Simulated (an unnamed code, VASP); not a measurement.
AgI in VASP and in the unnamed code

```
CELL_PARAMETERS angstrom
4.68002 0.00000 0.00000
-2.34001 4.05302 0.00000
0.00000 0.00000 7.66749
ATOMIC_POSITIONS crystal
I 0.33333 0.66667 0.50000
I 0.66667 0.33333 0.00000
Ag 0.33333 0.66667 0.13000
Ag 0.66667 0.33333 0.63000
```

Alike in both runs: task single point; functional PBE; k mesh 7 × 7 × 4; occupations fermi-dirac, width 0.05 eV; no spin polarisation.

|  | VASP | unnamed code |
| --- | --- | --- |
| version | VASP 6.6.1 | unnamed code |
| potentials or method | VASP PAW PBE potentials, release 64 (I, Ag) | unnamed-code PAW |
| plane-wave cutoff (eV) | 500 | 420 |
| valence electrons in the cell | 36 | 72 |

The unnamed code gave:

- gap on the k mesh at the Fermi level (eV): 1.37
- least direct gap on the mesh (eV): 1.37
- pressure (GPa): 0.0
- traceless stress, the component that is largest in VASP (GPa): 0.25
- rms of the force components (eV/Å): 0.037

Q: What did VASP give for the same quantities?

A: gap on the k mesh at the Fermi level (eV): 1.38; least direct gap on the mesh (eV): 1.38; pressure (GPa): 0.0; traceless stress, the component that is largest in VASP (GPa): 0.25; rms of the force components (eV/Å): 0.037.

Atom by atom the forces differ by 0.000 eV/Å (rms over components). VASP's potentials hold 36 valence electrons a cell and the unnamed code's 72, so a difference there can come from the potentials and not from the codes.

Spin-orbit coupling is off throughout. Noted on the unnamed code's run: odd divisions of the mesh miss points on the zone boundary, where band edges often lie, so the gap on the mesh can be too wide.

How long it took:

- unnamed code: 14 s of wall time on 2 threads of an Intel Xeon at 2.7 GHz, started by `dft run input.yaml --threads 2 --pin off --max-ram 5632MiB --backend cpu --events-out ev --progress --plain --runs-dir out`.

Each run was timed once on a host shared with other jobs, which can slow it. A time includes anything else that the run computed. The unnamed code was a development build. These times show the scale of the cost.
